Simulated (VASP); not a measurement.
# N (P6_3/mmc) in VASP: notebook, part 2 of 2

VASP 6.6.1.

### 3 Single point, r2SCAN, collinear spin, ferromagnetic start (strain +0.000 along x and y, -0.040 along z)

Contents of POSCAR:

```
N
1.0
    3.6290016496      0.0000000000      0.0000000000
   -1.8145008248      3.1428076190      0.0000000000
    0.0000000000      0.0000000000      5.6544000000
N
2
Direct
    0.3333333333      0.6666666667      0.2500000000
    0.6666666667      0.3333333333      0.7500000000
```

Contents of INCAR.step1:

```
SYSTEM = N
ALGO = Normal
EDIFF = 1E-4
ENCUT = 520
GGA = PE
ISMEAR = 0
ISPIN = 2
LASPH = .True.
LCHARG = .False.
LREAL = .False.
LWAVE = .True.
MAGMOM = 3.2 3.2
NBANDS = 16
NELM = 150
PREC = Accurate
SIGMA = 0.05
```

Contents of INCAR.step2:

```
SYSTEM = N
ALGO = Normal
EDIFF = 1E-6
ENCUT = 520
ISIF = 2
ISMEAR = 0
ISPIN = 2
ISTART = 1
LASPH = .True.
LCHARG = .False.
LMIXTAU = .True.
LORBIT = 11
LREAL = .False.
LWAVE = .False.
MAGMOM = 3.2 3.2
METAGGA = R2SCAN
NBANDS = 16
NELM = 150
PREC = Accurate
SIGMA = 0.05
```

Contents of KPOINTS:

```
k-points
0
Gamma
  6 6 4
  0 0 0
```

Potentials or basis: VASP PAW PBE potentials, release 64 (N).

Launch:

```bash
$ cat potpaw_PBE.64/N/POTCAR > POTCAR
$ cp INCAR.step1 INCAR
$ mpirun -np 1 vasp_std > vasp.out
$ cp INCAR.step2 INCAR
$ mpirun -np 1 vasp_std > vasp.out
```

OUTCAR:

```text
SYSTEM = N
   EDIFF = 1E-6
   ENCUT = 520
   ISIF = 2
   ISMEAR = 0
   ISPIN = 2
   ISTART = 1
   LASPH = .True.
   LORBIT = 11
   LREAL = .False.
   METAGGA = R2SCAN
   NELM = 150
   PREC = Accurate

 ion  position               nearest neighbor table
   1  0.333  0.667  0.250-
   2  0.667  0.333  0.750-

  LATTYP: Found a hexagonal cell.
 ALAT       =     3.6290016496
 C/A-ratio  =     1.5581144750

  Lattice vectors:

 A1 = (   3.6290016496,   0.0000000000,   0.0000000000)
 A2 = (  -1.8145008248,   3.1428076190,   0.0000000000)
 A3 = (   0.0000000000,   0.0000000000,   5.6544000000)

Analysis of symmetry for initial positions (statically):
=====================================================================
 Subroutine PRICEL returns:
 Original cell was already a primitive cell.

 Routine SETGRP: Setting up the symmetry group for a
 hexagonal supercell.

 Subroutine GETGRP returns: Found 24 space group operations
 (whereof 12 operations were pure point group operations)
 out of a pool of 24 trial point group operations.

The static configuration has the point symmetry D_3d.
 The point group associated with its full space group is D_6h.

Analysis of symmetry for dynamics (positions and initial velocities):
=====================================================================
 Subroutine PRICEL returns:
 Original cell was already a primitive cell.

 Routine SETGRP: Setting up the symmetry group for a
 hexagonal supercell.

 Subroutine GETGRP returns: Found 24 space group operations
 (whereof 12 operations were pure point group operations)
 out of a pool of 24 trial point group operations.

The dynamic configuration has the point symmetry D_3d.
 The point group associated with its full space group is D_6h.

Analysis of structural, dynamic, and magnetic symmetry:
=====================================================================
 Subroutine PRICEL returns:
 Original cell was already a primitive cell.

 Routine SETGRP: Setting up the symmetry group for a
 hexagonal supercell.

 Subroutine GETGRP returns: Found 24 space group operations
 (whereof 12 operations were pure point group operations)
 out of a pool of 24 trial point group operations.

The overall configuration has the point symmetry D_3d.
 The point group associated with its full space group is D_6h.

 Subroutine INISYM returns: Found 24 space group operations
 (whereof 12 operations are pure point group operations),
 and found     1 'primitive' translations

----------------------------------------------------------------------------------------

                                     Primitive cell

  volume of cell :      64.4899

  direct lattice vectors                    reciprocal lattice vectors
     3.629001650  0.000000000  0.000000000     0.275557880  0.159093416  0.000000000
    -1.814500825  3.142807619  0.000000000     0.000000000  0.318186832  0.000000000
     0.000000000  0.000000000  5.654400000     0.000000000  0.000000000  0.176853424

  length of vectors
     3.629001650  3.629001650  5.654400000     0.318186832  0.318186832  0.176853424

  position of ions in fractional coordinates (direct lattice)
[... 71 lines left out ...]
   LSORBIT =      F    spin-orbit coupling
   LASPH  =      T    aspherical Exc in radial PAW
   ENCUT  =  520.0 eV  38.22 Ry    6.18 a.u.   6.75  6.75 10.51*2*pi/ulx,y,z
   NELM   =    150;   NELMIN=  2; NELMDL=  0     # of ELM steps
   EDIFF  = 0.1E-05   stopping-criterion for ELM
   LREAL  =      F    real-space projection
   EDIFFG = 0.1E-04   stopping-criterion for IOM
   NSW    =      0    number of steps for IOM
   IBRION =     -1    ionic relax: 0-MD 1-quasi-New 2-CG
   NFREE  =      0    steps in history (QN), initial steepest desc. (CG)
   ISIF   =      2    stress and relaxation
   ISYM   =      2    0-nonsym 1-usesym 2-fastsym
   POTIM  = 0.5000    time-step for ionic-motion
   TEBEG  =    0.0;   TEEND  =   0.0 temperature during run
   PSTRESS=    0.0 pullay stress
   NELECT =      10.0000    total number of electrons
   NUPDOWN=      -1.0000    fix difference up-down
   EMIN   =  10.00;   EMAX   =-10.00  energy-range for DOS
   EFERMI =   0.00;   METHOD = LEGACY
   ISMEAR =     0;   SIGMA  =   0.05  broadening in eV -4-tet -1-fermi 0-gaus
   EFERMI_NEDOS =   21; number of points for ismear=-14 and -15
   IALGO  =     38    algorithm
   IMIX   =      4    mixing-type and parameters
     AMIX     =   0.40;   BMIX     =  1.00
     AMIX_MAG =   1.60;   BMIX_MAG =  1.00
  volume/ion in A,a.u.               =      32.24       217.60
  Fermi-wavevector in a.u.,A,eV,Ry     =   0.879517  1.662046 10.524793  0.773550
  Thomas-Fermi vector in A             =   1.999752
   LORBIT       =     11    0 simple, 1 ext, 2 COOP (PROOUT), +10 PAW based schemes
   METAGGA = R2SCAN    functional components
   LHFCALC =     F    Hartree Fock is set to
   AEXX    =    0.0000 exact exchange contribution
   IVDW    =     0    specifies the selected vdW correction
   LEPSILON=     F    determine dielectric tensor
   LRPA    =     F    only Hartree local field effects (RPA)
 spin polarized calculation
 Gauss-broadening in eV      SIGMA  =   0.05
  energy-cutoff  :      520.00
  volume of cell :       64.49
 maximum number of plane-waves:      1773
 NGX is ok and might be reduce to    28

 number of electron      10.0000000 magnetization       6.0000001

 Free energy of the ion-electron system (eV)
  ---------------------------------------------------
  ext. energy  EPLUGINS =         0.00000000
  ---------------------------------------------------
  free energy    TOTEN  =        -8.86690203 eV

  energy without entropy =       -8.86690203  energy(sigma->0) =       -8.86690203

 E-fermi :  -5.5448     XC(G=0):  -5.4893

 val. band max:       -5.8114100024   @ k =   0.0000   0.0000   0.0000
 cond. band min:      -2.0300611641   @ k =   0.0000   0.0000   0.0000
 fundamental gap:      3.7813488383
 Fermi energy:        -5.5448121637

 spin component 1

 k-point     1 :       0.0000    0.0000    0.0000
  band No.  band energies     occupation
      1     -19.1710      1.00000
      2     -18.8147      1.00000
      3      -7.1589      1.00000
      4      -6.0527      1.00000
      5      -6.0527      1.00000
      6      -5.8925      1.00000
[... 375 lines left out ...]
      2     -18.7918      1.00000
      3      -6.8752      1.00000
      4      -6.8752      1.00000
      5      -6.5924      1.00000
      6      -6.5924      1.00000
[... 8 lines left out ...]
     15      14.0806      0.00000
     16      14.0806      0.00000
 Fermi energy:        -5.5448121637

 spin component 2

 k-point     1 :       0.0000    0.0000    0.0000
  band No.  band energies     occupation
      1     -13.2291      1.00000
      2     -12.6189      1.00000
      3      -2.0301      0.00000
      4       0.0060      0.00000
      5       0.0060      0.00000
      6       0.2653      0.00000
[... 376 lines left out ...]
      3      -1.5220      0.00000
      4      -1.5220      0.00000
      5      -1.0668      0.00000
      6      -1.0668      0.00000
[... 8 lines left out ...]
     15      16.5312      0.00000
     16      16.5312      0.00000

------------------------ aborting loop because EDIFF is reached ----------------------------------------

  FORCE on cell =-STRESS in cart. coord.  units (eV):
  Direction    XX          YY          ZZ          XY          YZ          ZX
  --------------------------------------------------------------------------------------
  -------------------------------------------------------------------------------------
  Total        0.0869936      0.0869936      0.1582122      0.0000000      0.0000000      0.0000000
  in kB        2.1612575      2.1612575      3.9306015      0.0000000      0.0000000      0.0000000
  external PRESSURE =       2.7510389 kB  Pullay stress =       0.0000000 kB

 VOLUME and BASIS-vectors are now :
 -----------------------------------------------------------------------------
  energy-cutoff  :      520.00
  volume of cell :       64.49
      direct lattice vectors                 reciprocal lattice vectors
     3.629001650  0.000000000  0.000000000     0.275557880  0.159093416  0.000000000
    -1.814500825  3.142807619  0.000000000     0.000000000  0.318186832  0.000000000
     0.000000000  0.000000000  5.654400000     0.000000000  0.000000000  0.176853424

 POSITION                                       TOTAL-FORCE (eV/Angst)
 -----------------------------------------------------------------------------------
     -0.00000      2.09521      1.41360         0.000000     -0.000000      0.000000
      1.81450      1.04760      4.24080         0.000000      0.000000      0.000000
 -----------------------------------------------------------------------------------
    total drift:                                0.000000     -0.000000      0.000000

  FREE ENERGIE OF THE ION-ELECTRON SYSTEM (eV)
  ---------------------------------------------------
  free  energy   TOTEN  =        -8.8669020326 eV

  energy  without entropy=       -8.8669020326  energy(sigma->0) =       -8.86690203

 total charge

# of ion       s       p       d       tot
------------------------------------------
    1        1.359   1.941   0.000   3.300
    2        1.359   1.941   0.000   3.300
--------------------------------------------------
tot          2.718   3.881   0.000   6.599

 magnetization (x)

# of ion       s       p       d       tot
------------------------------------------
    1        0.051   1.941   0.000   1.991
    2        0.051   1.941   0.000   1.991
--------------------------------------------------
tot          0.102   3.881   0.000   3.983
```

It took 85 s on 1 thread of Intel Xeon Platinum 8488C (Sapphire Rapids), shared host; peak memory 0.21 GiB.

Results:

```yaml
Free_energy: -8.8669 eV
Pressure: 0.3 GPa
Band_gap_on_the_k_mesh: 3.78 eV
Net_moment: 6.00 μB per cell
Site_moments: N +1.99 μB
Valence_electrons_inside_the_program's_atomic_spheres: N 3.30
```

Stress tensor (GPa, compression positive):
```
0.22 0.00 0.00
0.00 0.22 0.00
0.00 0.00 0.39
```

Caveat: the cell differs from its parent crystal (strain +0.000 along x and y, -0.040 along z); the nearest neighbours stand farther apart than a usual bond; the PAW data sets were made with another functional, which shifts forces and pressure a little.

### 4 Single point, r2SCAN, collinear spin, ferromagnetic start (strain -0.040 along x and y, +0.080 along z)

Contents of POSCAR:

```
N
1.0
    3.4838415837      0.0000000000      0.0000000000
   -1.7419207918      3.0170953142      0.0000000000
    0.0000000000      0.0000000000      6.3612000000
N
2
Direct
    0.3333333333      0.6666666667      0.2500000000
    0.6666666667      0.3333333333      0.7500000000
```

Contents of INCAR.step1:

```
SYSTEM = N
PREC = Accurate ; ENCUT = 520
ISMEAR = 0 ; SIGMA = 0.05
LREAL = .False. ; LASPH = .True.
NELM = 150 ; ISPIN = 2
MAGMOM = 3.2 3.2 ; NBANDS = 16
GGA = PE ; ALGO = Normal
EDIFF = 1E-4 ; LWAVE = .True.
LCHARG = .False.
```

Contents of INCAR.step2:

```
SYSTEM = N
PREC = Accurate ; ENCUT = 520
EDIFF = 1E-7 ; ISMEAR = 0
SIGMA = 0.05 ; LREAL = .False.
LASPH = .True. ; NELM = 150
ALGO = Normal ; ISIF = 2
LWAVE = .False. ; LCHARG = .False.
ISPIN = 2 ; MAGMOM = 3.2 3.2
LORBIT = 11 ; METAGGA = R2SCAN
LMIXTAU = .True. ; NBANDS = 16
ISTART = 1
```

Contents of KPOINTS:

```
regular mesh
0
Gamma
  6 6 4
  0 0 0
```

Launch:

```bash
$ cat potpaw_PBE.64/N/POTCAR > POTCAR
$ cp INCAR.step1 INCAR
$ mpirun -np 1 vasp_std > vasp.out
$ cp INCAR.step2 INCAR
$ mpirun -np 1 vasp_std > vasp.out
```

Run time: 2 min. Hardware: 1 thread of Intel Xeon Platinum 8488C (Sapphire Rapids), shared host; peak memory 0.23 GiB.

Results (log left out):

| Item | Value |
| --- | --- |
| Free energy | -8.8671 eV |
| Pressure | 0.2 GPa |
| Band gap on the k mesh | 3.81 eV |
| Net moment | 6.00 μB per cell |
| Site moments | N +1.99 μB |
| Valence electrons inside the program's atomic spheres | N 3.30 |

Stress tensor (GPa, compression positive):
```
 0.36  0.00  0.00
 0.00  0.36  0.00
 0.00  0.00 -0.05
```

Levels at points of the mesh, in eV from the valence-band top:
Spin up:
```
           k point  band 6  band 7  band 8  band 9  band 10  band 11
(0.00, 0.00, 0.00)   -0.07    0.00    0.00    8.25    11.84    12.21
(0.50, 0.00, 0.00)   -0.35   -0.34   -0.19   12.20    12.28    12.82
(0.00, 0.00, 0.50)   -0.03   -0.03   -0.03    9.46     9.46    15.19
(0.50, 0.00, 0.50)   -0.41   -0.26   -0.26   12.15    12.15    13.39
```
Spin down:
```tsv
k point	band 1	band 2	band 3	band 4	band 5
(0.00, 0.00, 0.00)	-7.37	-7.01	3.81	5.84	6.08
(0.50, 0.00, 0.00)	-6.81	-6.71	3.94	4.30	5.01
(0.00, 0.00, 0.50)	-7.20	-7.20	4.69	4.69	6.14
(0.50, 0.00, 0.50)	-6.76	-6.76	3.97	3.97	5.49
```

Caveat: the cell differs from its parent crystal (strain -0.040 along x and y, +0.080 along z); the nearest neighbours stand farther apart than a usual bond; the PAW data sets were made with another functional, which shifts forces and pressure a little. A k mesh can miss the band edges.

### 5 The runs side by side

| cell | gap on the mesh (eV) | pressure (GPa) | moment (μB) |
| --- | --- | --- | --- |
| a = 3.484, b = 3.484, c = 6.126 Å, angles 90.0, 90.0, 120.0°, 2 atoms | 3.73 | 0.3 | 6.00 |
| a = 3.629, b = 3.629, c = 5.654 Å, angles 90.0, 90.0, 120.0°, 2 atoms | 3.78 | 0.3 | 6.00 |
| a = 3.484, b = 3.484, c = 6.361 Å, angles 90.0, 90.0, 120.0°, 2 atoms | 3.81 | 0.2 | 6.00 |

Alike in all rows: task single point; level r2SCAN; potentials or basis VASP PAW PBE potentials, release 64 (N); spin collinear, ferromagnetic start; k mesh 6 × 6 × 4; cutoff (eV) 520; smearing gaussian 0.05 eV.

Caveats: the nearest neighbours stand farther apart than a usual bond; the PAW data sets were made with another functional, which shifts forces and pressure a little.

Total energies depend on the potentials used, so only differences within one code and one set of settings carry meaning.
